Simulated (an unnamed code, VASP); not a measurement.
# Two plane-wave programs on In3Sb

The input INCAR:

```
SYSTEM = In3Sb
ALGO = Fast
EDIFF = 1E-7
ENCUT = 520
GGA = PS
ISIF = 2
ISMEAR = -5
LASPH = .True.
LCHARG = .True.
LELF = .True.
LREAL = .False.
LVHAR = .True.
LWAVE = .False.
NBANDS = 30
NELM = 60
PREC = Accurate
SIGMA = 0.1
```

File KPOINTS:

```
k-points
0
Gamma
  10 10 10
  0 0 0
```

POSCAR

```
In3Sb
1.0
    4.8369620000      0.0000000000      0.0000000000
    0.0000000000      4.8369620000      0.0000000000
    0.0000000000      0.0000000000      4.8369620000
In Sb
3 1
Direct
    0.5000000000      0.5000000000      0.0000000000
    0.5000000000      0.0000000000      0.5000000000
    0.0000000000      0.5000000000      0.5000000000
    0.0000000000      0.0000000000      0.0000000000
```

Input for the unnamed code:

```yaml
crystal:
  lattice:
    - [4.836962, 0.0, 0.0]
    - [0.0, 4.836962, 0.0]
    - [0.0, 0.0, 4.836962]
  atoms:
    - { symbol: In, position: [0.5, 0.5, 0.0] }
    - { symbol: In, position: [0.5, 0.0, 0.5] }
    - { symbol: In, position: [0.0, 0.5, 0.5] }
    - { symbol: Sb, position: [0.0, 0.0, 0.0] }
basis:
  ecutwfc: 420
kpoints:
  mp_grid: { grid: [10, 10, 10] }
hamiltonian:
  xc: pbesol
scf:
  occupations: { method: tetrahedron }
output:
  forces: true
  stress: true
  eigenvalues: true
```

Alike in both runs: task single point; functional PBEsol; k mesh 10 × 10 × 10; occupations tetrahedron; no spin polarisation.

|  | VASP | unnamed code |
| --- | --- | --- |
| version | VASP 6.6.1 | unnamed code |
| potentials or method | VASP PAW PBE potentials, release 64 (In_d, Sb) | scalar-relativistic, plane waves, PAW |
| plane-wave cutoff (eV) | 520 | 420 |
| valence electrons in the cell | 44 | 54 |

```tsv
	VASP	unnamed code	unnamed code less VASP
gap on the k mesh at the Fermi level (eV)	none	none	-
pressure (GPa)	-2.7	-2.7	+0.02
```

VASP's potentials were made for PBE, not for PBEsol. A gap of «none» marks a metal or a gap that the smearing closes. VASP's potentials hold 44 valence electrons a cell and the unnamed code's 54, so a difference there can come from the potentials and not from the codes. The unnamed code's warnings: band table not solved further, tetrahedron derivatives may miss energy slope.

Neither program's run includes spin-orbit coupling.

How long it took:

- unnamed code: 11 s of wall time on 1 thread of an Intel Xeon at 2.7 GHz, started by `dft run input.yaml --threads 1 --pin off --max-ram 2560MiB --backend cpu --events-out ev --progress --plain --runs-dir out`.

Each time is that of a single run on a host shared with other jobs, which can slow it. A run may also have computed things that aren't shown. The unnamed code was a development build.
